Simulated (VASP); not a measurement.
**Na3BiAu: relaxation of cell and atoms with PBE**

Crystal: Na3BiAu.

```
Na Bi Au
1.0
     4.93014    0.00000    0.00000
     0.00000    4.93014    0.00000
     0.00000    0.00000    4.93014
Na Bi Au
3 1 1
Direct
  0.50000 0.00000 0.00000
  0.00000 0.50000 0.00000
  0.00000 0.00000 0.50000
  0.50000 0.50000 0.50000
  0.00000 0.00000 0.00000
```

The cell was generated, and may not be a known phase.

| Property | Result |
| --- | --- |
| Program | VASP 6.6.1 |
| Task | relaxation of cell and atoms |
| Functional | PBE |
| Potentials or basis | VASP PAW PBE potentials, release 64 (Na_pv, Bi_d, Au) |
| Cutoff | 500 eV |
| k mesh | 4 × 4 × 4 |
| Occupations | gaussian, width 0.1 eV |
| Spin | no spin polarisation |
| Dipole correction | no |
| Further INCAR settings | ALGO = Normal; EDIFF = 1e-07; IBRION = 2; EDIFFG = -0.04; NSW = 90; ISIF = 3 |

The relaxed volume is 32.74 Å³/atom. The relaxed cell is a = 5.470 Å, b = 5.470 Å, c = 5.470 Å, α = 90.00°, β = 90.00°, γ = 90.00°, the space group after relaxing (to 0.1 Å) is Pm-3m (No. 221) and the energy gained by relaxing is 233.0 meV/atom. The ionic steps are 4, the pressure after relaxing is 0.0 GPa and the band gap on the k mesh is zero (an odd number of electrons rules out a gap without spin polarisation).

Step by step:
```csv
step,energy change (eV),largest force (eV/Å),pressure (GPa),volume (Å³)
1,0.0000,0.0000,11.16,119.83
2,-1.0986,0.0000,1.77,151.17
3,-1.1587,0.0000,0.51,159.81
4,-1.1652,0.0000,0.04,163.69
```

Final structure:
```xyz
5
Lattice="5.4702 0.0000 0.0000 0.0000 5.4702 0.0000 0.0000 0.0000 5.4702" Properties=species:S:1:pos:R:3 pbc="T T T"
Na    2.7351    0.0000    0.0000
Na    0.0000    2.7351    0.0000
Na    0.0000    0.0000    2.7351
Bi    2.7351    2.7351    2.7351
Au    0.0000    0.0000    0.0000
```

Levels at points of the mesh, in eV from the Fermi level:
| k point | band 22 | band 23 | band 24 | band 25 | band 26 | band 27 |
| --- | --- | --- | --- | --- | --- | --- |
| (0.00, 0.00, 0.00) | -0.27 | -0.27 | -0.27 | 3.34 | 3.34 | 3.47 |
| (0.50, 0.00, 0.00) | -0.23 | 0.16 | 0.16 | 0.39 | 2.46 | 2.46 |
| (0.50, 0.50, 0.00) | -1.50 | -1.50 | 0.25 | 2.85 | 2.85 | 3.05 |
| (0.50, 0.50, 0.50) | -0.73 | -0.73 | -0.73 | 0.85 | 0.85 | 0.85 |

It took 83 s on 1 thread of Intel Xeon 8481C, on a shared host, peak memory 0.23 GiB.

Caveat: the volume moved by over 15 % at a fixed basis, so the end points are rough; spin-orbit coupling is left out, which moves the levels of the heavy elements.
